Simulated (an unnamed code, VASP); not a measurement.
## MnHg: VASP beside the unnamed code

```
Mn Hg
1.0
     3.28800    0.00000    0.00000
     0.00000    3.28800    0.00000
     0.00000    0.00000    3.31300
Mn Hg
1 1
Direct
  0.50000 0.50000 0.50000
  0.00000 0.00000 0.00000
```

Alike in both runs: task relaxation of cell and atoms; functional PBE; k mesh 12 × 12 × 12; occupations gaussian, width 0.1 eV; no spin polarisation.

|  | VASP | unnamed code |
| --- | --- | --- |
| version | VASP 6.6.1 | unnamed code |
| potentials or method | VASP PAW PBE potentials, release 64 (Mn_sv, Hg_sv_GW) | scalar-relativistic, plane waves, PAW |
| plane-wave cutoff (eV) | 680 | 420 |
| valence electrons in the cell | 35 | 35 |

|  | VASP | unnamed code | unnamed code less VASP |
| --- | --- | --- | --- |
| gap on the k mesh at the Fermi level, each at its own relaxed structure (eV) | none | none | - |
| relaxed volume (Å³/atom) | 15.55 | 15.58 | +0.028 |
| relaxed length of the cell vector where the two differ most in proportion (Å) | 3.142 | 3.146 | +0.0032 |

A gap of «none» marks a metal or a gap that the smearing closes.

Spin-orbit coupling is off throughout.

Run times:

- unnamed code: 39 s of wall time on 1 thread of an Arm Neoverse V2, started by `dft run input.yaml --threads 1 --pin off --max-ram 2560MiB --backend cpu --events-out ev --progress --plain --runs-dir out`.

Each run was timed once on a host shared with other jobs, which can slow it. The unnamed code's time covers its whole relaxation, of 6 steps. The unnamed code was a development build. These times show the scale of the cost.
